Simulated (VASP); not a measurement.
Here is a VASP 6.6.1 calculation.

Contents of INCAR:

```
SYSTEM = Re
PREC = Accurate
ENCUT = 520
EDIFF = 1E-6
ISMEAR = 0
SIGMA = 0.15
LREAL = .False.
LASPH = .True.
NELM = 80
ALGO = Fast
ISIF = 2
LWAVE = .False.
LCHARG = .False.
GGA = PS
NBANDS = 10
```

The input KPOINTS:

```
regular mesh
0
Gamma
  20 20 20
  0 0 0
```

The input POSCAR:

```
Re
1.0
    0.0074062500      1.9750000000      1.9750000000
    1.9750000000      0.0074062500      1.9750000000
    1.9824062500      1.9824062500      0.0000000000
Re
1
Direct
    0.0000000000      0.0000000000      0.0000000000
```

Potentials or basis: VASP PAW PBE potentials, release 64 (Re).

Command:

```sh
$ cat potpaw_PBE.64/Re/POTCAR > POTCAR
$ mpirun -np 1 vasp_std > vasp.out
```

Problem. Predict the pressure.

Solution. -19.0 GPa.

Problem. What does it give for the band gap on the k mesh?

Solution. Zero (an odd number of electrons rules out a gap without spin polarisation).

Stress tensor (GPa, compression positive):
```
-19.01  -1.47   0.00
 -1.47 -19.01   0.00
  0.00   0.00 -19.04
```

Caveat: the cell differs from its parent crystal (strain +0.0075 x Voigt [0, 0, 0, 0, 0, 1]); the cell stands under tension; the PAW data sets were made with another functional, which shifts forces and pressure a little; spin-orbit coupling is left out, which moves the levels of the heavy elements.

The PBEsol single point behind this took 69 s of wall time on one MPI rank of Intel Xeon 6975P-C (Granite Rapids). The host was shared with other jobs.
